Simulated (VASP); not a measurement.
Here is a VASP 6.6.1 calculation.

Contents of INCAR:

```
SYSTEM = Ga3MoRu
  PREC = Accurate
  ENCUT = 500
  EDIFF = 1E-6
  ISMEAR = 0
  SIGMA = 0.1
  LREAL = .FALSE.
  LASPH = .TRUE.
  NELM = 120
  ALGO = Normal
  ISIF = 2
  LWAVE = .FALSE.
  LCHARG = .TRUE.
  GGA = PE
  LELF = .TRUE.
  LVHAR = .TRUE.
  NBANDS = 42
  GGA_COMPAT = .FALSE.
```

The input KPOINTS:

```
Automatic mesh
0
G
  4 4 4
  0 0 0
```

POSCAR

```
Ga3MoRu
1.0
    4.7531557499      0.0000000000      0.0000000000
    0.0000000000      4.7531557499      0.0000000000
    0.0000000000      0.0000000000      4.7531557499
Ga Mo Ru
3 1 1
Direct
    0.5000000000      0.5000000000      0.0000000000
    0.0000000000      0.5000000000      0.5000000000
    0.5000000000      0.0000000000      0.5000000000
    0.5000000000      0.5000000000      0.5000000000
    0.0000000000      0.0000000000      0.0000000000
```

Potentials or basis: VASP PAW PBE potentials, release 64 (Ga_d, Mo_sv, Ru_pv).

The run is started by

```sh
$ cat potpaw_PBE.64/Ga_d/POTCAR potpaw_PBE.64/Mo_sv/POTCAR potpaw_PBE.64/Ru_pv/POTCAR > POTCAR
$ mpirun -np 1 vasp_std > vasp.out
```

Q: What does it give for the pressure?

A: 0.3 GPa.

Q: Predict the band gap on the k mesh.

A: Zero (an odd number of electrons rules out a gap without spin polarisation).

Cost: the PBE single point behind this (5 atoms in its input) took 39 s of wall time on one MPI rank of Intel Xeon 8481C. The host was shared with other jobs, which can slow a run.
